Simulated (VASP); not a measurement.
Wanted: the native input for a VASP 6.6.1 run.

| Item | Value |
| --- | --- |
| Task | relaxation of cell and atoms |
| Functional | PBE |
| Potentials or basis | VASP PAW PBE potentials, release 64 (Ga_d, Si, S) |
| Cutoff | 500 eV |
| k mesh | 4 × 4 × 3 |
| Occupations | gaussian, width 0.15 eV |
| Spin | no spin polarisation |
| Dipole correction | no |
| Further INCAR settings | ALGO = Normal; EDIFF = 1e-07; IBRION = 2; EDIFFG = -0.08; NSW = 36; ISIF = 3 |

The structure of Ga2SiS lies in POSCAR:

```
Ga2SiS
1.0
    3.7100000000      0.0000000000      0.0000000000
    0.0000000000      3.7100000000      0.0000000000
    0.0000000000      0.0000000000      5.2500000000
Ga Si S
2 1 1
Direct
    0.5000000000      0.0000000000      0.7600000000
    0.0000000000      0.5000000000      0.2400000000
    0.0000000000      0.0000000000      0.0000000000
    0.5000000000      0.5000000000      0.5000000000
```

The input as run:

INCAR

```
SYSTEM = Ga2SiS
ALGO = Normal
EDIFF = 1E-7
EDIFFG = -0.08
ENCUT = 500
GGA = PE
GGA_COMPAT = .False.
IBRION = 2
ISIF = 3
ISMEAR = 0
LASPH = .True.
LCHARG = .False.
LREAL = .False.
LWAVE = .False.
NELM = 120
NELMIN = 4
NSW = 36
PREC = Accurate
SIGMA = 0.15
```

KPOINTS

```
k-points
0
Gamma
  4 4 3
  0 0 0
```

Potentials or basis: VASP PAW PBE potentials, release 64 (Ga_d, Si, S).

Command:

```bash
$ cat potpaw_PBE.64/Ga_d/POTCAR potpaw_PBE.64/Si/POTCAR potpaw_PBE.64/S/POTCAR > POTCAR
$ mpirun -np 1 vasp_std > vasp.out
```

It gave:

```
Relaxed volume                        : 22.31 Å³/atom
Relaxed cell                          : a = 4.078 Å, b = 4.078 Å, c = 5.366 Å, α = 90.00°, β = 90.00°, γ = 90.00°
Space group after relaxing (to 0.1 Å) : P-4m2 (No. 115)
Energy gained by relaxing             : 246.0 meV/atom
Ionic steps                           : 8
Pressure after relaxing               : 0.1 GPa
Largest force after relaxing          : 0.047 eV/Å
Band gap on the k mesh                : 0.46 eV
```

Caveat: the k points lie up to 0.39 Å⁻¹ apart in the final cell; the volume moved by over 15 % at a fixed basis, so the end points are rough; semilocal functionals underestimate gaps, and a narrow one can read as zero; the relaxation stopped at a loose force limit of 0.08 eV/Å, so its end isn't a converged minimum.

Wall time 3.7 min on 1 thread of Intel Xeon 8259CL, with other jobs on the host, peak memory 0.19 GiB.
